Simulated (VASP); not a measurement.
# Cd3Te2 (I-43m) in VASP: single point with PBE

Aim: the single point of Cd3Te2 with PBE.

Program: VASP 6.6.1. These are calculated values, not measurements. Logs are shortened: lines on timing, memory, paths and dates and some standing lists are left out, and cuts for length are marked.

## Step 1: The cell of the first run

It takes space group I-43m (No. 217, cubic). The conventional cell has a = 8.405 Å, b = 8.405 Å, c = 8.405 Å, α = 90.00°, β = 90.00°, γ = 90.00°. Within 3.9 Å of Cd (site symmetry -4) lie 4 Cd at 2.97 Å and 4 Te at 3.15 Å. Te (site symmetry 3m) has 6 Cd at 3.15 Å and 3 Te at 4.24 Å within 4.3 Å.

The cell was generated, and may not be a known phase.

## Step 2: Single point, PBE

File INCAR:

```
SYSTEM = Cd3Te2
ALGO = Normal
EDIFF = 1E-6
ENCUT = 500
GGA = PE
GGA_COMPAT = .False.
ISIF = 2
ISMEAR = 0
LASPH = .True.
LCHARG = .False.
LREAL = .False.
LWAVE = .False.
NBANDS = 59
NELM = 120
PREC = Accurate
SIGMA = 0.2
```

File KPOINTS:

```
k-points
0
Gamma
  3 3 3
  0 0 0
```

File POSCAR:

```
Cd3Te2
1.0
   -4.2024453529      4.2024453529      4.2024453529
    4.2024453529     -4.2024453529      4.2024453529
    4.2024453529      4.2024453529     -4.2024453529
Cd Te
6 4
Direct
    0.5000000000      0.2500000000      0.7500000000
    0.5000000000      0.7500000000      0.2500000000
    0.7500000000      0.5000000000      0.2500000000
    0.2500000000      0.5000000000      0.7500000000
    0.2500000000      0.7500000000      0.5000000000
    0.7500000000      0.2500000000      0.5000000000
    0.6430571953      0.6430571953      0.6430571953
    0.0000000000      0.0000000000      0.3569428047
    0.0000000000      0.3569428047      0.0000000000
    0.3569428047      0.0000000000      0.0000000000
```

Potentials or basis: VASP PAW PBE potentials, release 64 (Cd, Te).

On the command line:

```console
$ cat potpaw_PBE.64/Cd/POTCAR potpaw_PBE.64/Te/POTCAR > POTCAR
$ mpirun -np 1 vasp_std > vasp.out
```

OUTCAR:

```text
SYSTEM = Cd3Te2
   EDIFF = 1E-6
   ENCUT = 500
   GGA = PE
   ISIF = 2
   ISMEAR = 0
   LASPH = .True.
   LREAL = .False.
   NELM = 120
   PREC = Accurate

 ion  position               nearest neighbor table
   1  0.500  0.250  0.750-   3 2.97   4 2.97   6 2.97   5 2.97  10 3.15   9 3.15   7 3.15   8 3.15

   2  0.500  0.750  0.250-   3 2.97   5 2.97   6 2.97   4 2.97  10 3.15   8 3.15   7 3.15   9 3.15

   3  0.750  0.500  0.250-   2 2.97   5 2.97   6 2.97   1 2.97   9 3.15   8 3.15   7 3.15  10 3.15

   4  0.250  0.500  0.750-   1 2.97   2 2.97   5 2.97   6 2.97  10 3.15   9 3.15   8 3.15   7 3.15

   5  0.250  0.750  0.500-   1 2.97   2 2.97   4 2.97   3 2.97   8 3.15  10 3.15   7 3.15   9 3.15

   6  0.750  0.250  0.500-   1 2.97   3 2.97   4 2.97   2 2.97   8 3.15   9 3.15   7 3.15  10 3.15

   7  0.643  0.643  0.643-   5 3.15   6 3.15   3 3.15   4 3.15   1 3.15   2 3.15
   8  0.000  0.000  0.357-   5 3.15   6 3.15   3 3.15   2 3.15   1 3.15   4 3.15
   9  0.000  0.357  0.000-   3 3.15   4 3.15   6 3.15   1 3.15   2 3.15   5 3.15
  10  0.357  0.000  0.000-   1 3.15   2 3.15   5 3.15   4 3.15   3 3.15   6 3.15

  LATTYP: Found a body centered cubic cell.
 ALAT       =     8.4048907058

  Lattice vectors:

 A1 = (  -4.2024453529,   4.2024453529,   4.2024453529)
 A2 = (   4.2024453529,  -4.2024453529,   4.2024453529)
 A3 = (   4.2024453529,   4.2024453529,  -4.2024453529)

Analysis of symmetry for initial positions (statically):
=====================================================================
 Subroutine PRICEL returns:
 Original cell was already a primitive cell.

 Routine SETGRP: Setting up the symmetry group for a
 body centered cubic supercell.

 Subroutine GETGRP returns: Found 24 space group operations
 (whereof 24 operations were pure point group operations)
 out of a pool of 48 trial point group operations.

The static configuration has the point symmetry T_d .

Analysis of symmetry for dynamics (positions and initial velocities):
=====================================================================
 Subroutine PRICEL returns:
 Original cell was already a primitive cell.

 Routine SETGRP: Setting up the symmetry group for a
 body centered cubic supercell.

 Subroutine GETGRP returns: Found 24 space group operations
 (whereof 24 operations were pure point group operations)
 out of a pool of 48 trial point group operations.

The dynamic configuration has the point symmetry T_d .

 Subroutine INISYM returns: Found 24 space group operations
 (whereof 24 operations are pure point group operations),
 and found     1 'primitive' translations

----------------------------------------------------------------------------------------

                                     Primitive cell

  volume of cell :     296.8699

  direct lattice vectors                    reciprocal lattice vectors
    -4.202445353  4.202445353  4.202445353     0.000000000  0.118978347  0.118978347
     4.202445353 -4.202445353  4.202445353     0.118978347  0.000000000  0.118978347
     4.202445353  4.202445353 -4.202445353     0.118978347  0.118978347  0.000000000

  length of vectors
     7.278848867  7.278848867  7.278848867     0.168260791  0.168260791  0.168260791

  position of ions in fractional coordinates (direct lattice)
     0.500000000  0.250000000  0.750000000
     0.500000000  0.750000000  0.250000000
     0.750000000  0.500000000  0.250000000
     0.250000000  0.500000000  0.750000000
     0.250000000  0.750000000  0.500000000
     0.750000000  0.250000000  0.500000000
     0.643057195  0.643057195  0.643057195
     0.000000000  0.000000000  0.356942805
     0.000000000  0.356942805  0.000000000
     0.356942805  0.000000000  0.000000000

  ion indices of the primitive-cell ions
   primitive index   ion index
                 1           1
                 2           2
                 3           3
                 4           4
                 5           5
                 6           6
                 7           7
                 8           8
                 9           9
                10          10

----------------------------------------------------------------------------------------

 KPOINTS: k-points

Automatic generation of k-mesh.
 Grid dimensions read from file:
 generate k-points for:    3    3    3

 Generating k-lattice:

  Cartesian coordinates                     Fractional coordinates (reciprocal lattice)
     0.000000000  0.039659449  0.039659449     0.333333333  0.000000000  0.000000000
     0.039659449  0.000000000  0.039659449     0.000000000  0.333333333  0.000000000
     0.039659449  0.039659449  0.000000000     0.000000000  0.000000000  0.333333333

  Length of vectors
     0.056086930  0.056086930  0.056086930

  Shift w.r.t. Gamma in fractional coordinates (k-lattice)
     0.000000000  0.000000000  0.000000000

 Subroutine IBZKPT returns following result:
 ===========================================

 Found      4 irreducible k-points:

 Following reciprocal coordinates:
            Coordinates               Weight
  0.000000  0.000000  0.000000      1.000000
  0.333333  0.000000  0.000000     12.000000
  0.333333  0.333333  0.000000      8.000000
 -0.333333  0.333333  0.333333      6.000000
   k-points           NKPTS =      4   k-points in BZ     NKDIM =      4   number of bands    NBANDS=     59
   number of dos      NEDOS =    301   number of ions     NIONS =     10
   total plane-waves  NPLWV = 157464
   dimension x,y,z NGX =    54 NGY =   54 NGZ =   54
   dimension x,y,z NGXF=   108 NGYF=  108 NGZF=  108
   ions per type =               6   4
   NGX,Y,Z   is equivalent  to a cutoff of  12.33, 12.33, 12.33 a.u.
   NGXF,Y,Z  is equivalent  to a cutoff of  24.67, 24.67, 24.67 a.u.
 SYSTEM =  Cd3Te2
   PREC   = accura    normal or accurate (medium, high low for compatibility)
   ISTART =      0    job   : 0-new  1-cont  2-samecut
   ICHARG =      2    charge: 1-file 2-atom 10-const
   ISPIN  =      1    spin polarized calculation?
   LNONCOLLINEAR =      F non collinear calculations
   LSORBIT =      F    spin-orbit coupling
   LASPH  =      T    aspherical Exc in radial PAW
   ENCUT  =  500.0 eV  36.75 Ry    6.06 a.u.  13.27 13.27 13.27*2*pi/ulx,y,z
   NELM   =    120;   NELMIN=  2; NELMDL= -5     # of ELM steps
   EDIFF  = 0.1E-05   stopping-criterion for ELM
   LREAL  =      F    real-space projection
   EDIFFG = 0.1E-04   stopping-criterion for IOM
   NSW    =      0    number of steps for IOM
   IBRION =     -1    ionic relax: 0-MD 1-quasi-New 2-CG
   NFREE  =      0    steps in history (QN), initial steepest desc. (CG)
   ISIF   =      2    stress and relaxation
   ISYM   =      2    0-nonsym 1-usesym 2-fastsym
   POTIM  = 0.5000    time-step for ionic-motion
   TEBEG  =    0.0;   TEEND  =   0.0 temperature during run
   PSTRESS=    0.0 pullay stress
   NELECT =      96.0000    total number of electrons
   NUPDOWN=      -1.0000    fix difference up-down
   EMIN   =  10.00;   EMAX   =-10.00  energy-range for DOS
   EFERMI =   0.00;   METHOD = LEGACY
   ISMEAR =     0;   SIGMA  =   0.20  broadening in eV -4-tet -1-fermi 0-gaus
   EFERMI_NEDOS =   21; number of points for ismear=-14 and -15
   IALGO  =     38    algorithm
   IMIX   =      4    mixing-type and parameters
     AMIX     =   0.40;   BMIX     =  1.00
     AMIX_MAG =   1.60;   BMIX_MAG =  1.00
  volume/ion in A,a.u.               =      29.69       200.34
  Fermi-wavevector in a.u.,A,eV,Ry     =   1.123681  2.123450 17.179529  1.262660
  Thomas-Fermi vector in A             =   2.260349
   LORBIT       =      0    0 simple, 1 ext, 2 COOP (PROOUT), +10 PAW based schemes
   GGA     = PE    functional components
   LHFCALC =     F    Hartree Fock is set to
   AEXX    =    0.0000 exact exchange contribution
   IVDW    =     0    specifies the selected vdW correction
   LEPSILON=     F    determine dielectric tensor
   LRPA    =     F    only Hartree local field effects (RPA)
 non-spin polarized calculation
 Gauss-broadening in eV      SIGMA  =   0.20
  energy-cutoff  :      500.00
  volume of cell :      296.87
 maximum number of plane-waves:      7635
 NGX is ok and might be reduce to    54

 number of electron      96.0000018 magnetization

 Free energy of the ion-electron system (eV)
  ---------------------------------------------------
  ext. energy  EPLUGINS =         0.00000000
  ---------------------------------------------------
  free energy    TOTEN  =       -16.87710621 eV

  energy without entropy =      -16.74627473  energy(sigma->0) =      -16.81169047

 E-fermi :   3.4875     XC(G=0):  -9.4377

 val. band max:        3.4455916205   @ k =   0.3333   0.0000   0.0000
 cond. band min:       3.5762949526   @ k =   0.3333   0.3333   0.0000
 fundamental gap:      0.1307033321
 Fermi energy:         3.4875326266

 k-point     1 :       0.0000    0.0000    0.0000
  band No.  band energies     occupation
      1      -8.2909      2.00000
      2      -7.5376      2.00000
      3      -7.5376      2.00000
      4      -7.5376      2.00000
      5      -6.0333      2.00000
      6      -5.9897      2.00000
[... 51 lines left out ...]
     58       7.9931      0.00000
     59       8.2701      0.00000

 k-point     2 :       0.3333    0.0000    0.0000
  band No.  band energies     occupation
      1      -8.0618      2.00000
      2      -7.6664      2.00000
      3      -7.6417      2.00000
      4      -7.5860      2.00000
      5      -6.0329      2.00000
      6      -6.0213      2.00000
[... 51 lines left out ...]
     58       7.8668      0.00000
     59       7.9559      0.00000

 k-point     3 :       0.3333    0.3333    0.0000
  band No.  band energies     occupation
      1      -7.7858      2.00000
      2      -7.7669      2.00000
      3      -7.7669      2.00000
      4      -7.6454      2.00000
      5      -6.0413      2.00000
      6      -5.9584      2.00000
[... 51 lines left out ...]
     58       7.5019      0.00000
     59       8.0243      0.00000

 k-point     4 :      -0.3333    0.3333    0.3333
  band No.  band energies     occupation
      1      -7.9026      2.00000
      2      -7.7305      2.00000
      3      -7.6526      2.00000
      4      -7.6526      2.00000
      5      -5.9780      2.00000
      6      -5.9780      2.00000
[... 51 lines left out ...]
     58       6.9158      0.00000
     59       7.8956      0.00000

------------------------ aborting loop because EDIFF is reached ----------------------------------------

  FORCE on cell =-STRESS in cart. coord.  units (eV):
  Direction    XX          YY          ZZ          XY          YZ          ZX
  --------------------------------------------------------------------------------------
  -------------------------------------------------------------------------------------
  Total        0.0081315      0.0081315      0.0081315      0.0000000     -0.0000000     -0.0000000
  in kB        0.0438847      0.0438847      0.0438847      0.0000000     -0.0000000     -0.0000000
  external PRESSURE =       0.0438847 kB  Pullay stress =       0.0000000 kB

 VOLUME and BASIS-vectors are now :
 -----------------------------------------------------------------------------
  energy-cutoff  :      500.00
  volume of cell :      296.87
      direct lattice vectors                 reciprocal lattice vectors
    -4.202445353  4.202445353  4.202445353     0.000000000  0.118978347  0.118978347
     4.202445353 -4.202445353  4.202445353     0.118978347  0.000000000  0.118978347
     4.202445353  4.202445353 -4.202445353     0.118978347  0.118978347  0.000000000

 POSITION                                       TOTAL-FORCE (eV/Angst)
 -----------------------------------------------------------------------------------
      2.10122      4.20245      0.00000        -0.000000      0.000000     -0.000000
      2.10122      0.00000      4.20245        -0.000000     -0.000000      0.000000
      0.00000      2.10122      4.20245        -0.000000     -0.000000      0.000000
      4.20245      2.10122      0.00000        -0.000000     -0.000000     -0.000000
      4.20245      0.00000      2.10122        -0.000000      0.000000     -0.000000
      0.00000      4.20245      2.10122        -0.000000      0.000000     -0.000000
      2.70241      2.70241      2.70241         0.004778      0.004778      0.004778
      1.50003      1.50003     -1.50003        -0.004778     -0.004778      0.004778
      1.50003     -1.50003      1.50003        -0.004778      0.004778     -0.004778
     -1.50003      1.50003      1.50003         0.004778     -0.004778     -0.004778
 -----------------------------------------------------------------------------------
    total drift:                                0.000001      0.000001      0.000001

  FREE ENERGIE OF THE ION-ELECTRON SYSTEM (eV)
  ---------------------------------------------------
  free  energy   TOTEN  =       -16.8771062127 eV

  energy  without entropy=      -16.7462747319  energy(sigma->0) =      -16.81169047
```

It took 2.1 min on 1 thread of Intel Xeon 8481C, shared host; peak memory 0.4 GiB.

What came out:

```yaml
Free_energy: -16.8771 eV
Pressure: 0.0 GPa
Largest_force: 0.008 eV/Å
Band_gap_on_the_k_mesh: zero (bands 48 and 49 overlap by 1.02 eV)
```

Forces on the atoms (eV/Å):
```
Cd   0.000  0.000  0.000
Cd   0.000  0.000  0.000
Cd   0.000  0.000  0.000
Cd   0.000  0.000  0.000
Cd   0.000  0.000  0.000
Cd   0.000  0.000  0.000
Te   0.005  0.005  0.005
Te  -0.005 -0.005  0.005
Te  -0.005  0.005 -0.005
Te   0.005 -0.005 -0.005
```

Levels at points of the mesh, in eV from the Fermi level:
```
           k point  band 44  band 45  band 46  band 47  band 48  band 49  band 50  band 51  band 52  band 53
(0.00, 0.00, 0.00)    -1.27    -1.27    -1.27    -1.14    -0.84    -0.84     2.37     2.37     2.37     2.47
```

Caveat: spin-orbit coupling is left out, which moves the levels of the heavy elements.

The gap in the log of VASP goes by the Fermi energy; the results here count the filled bands.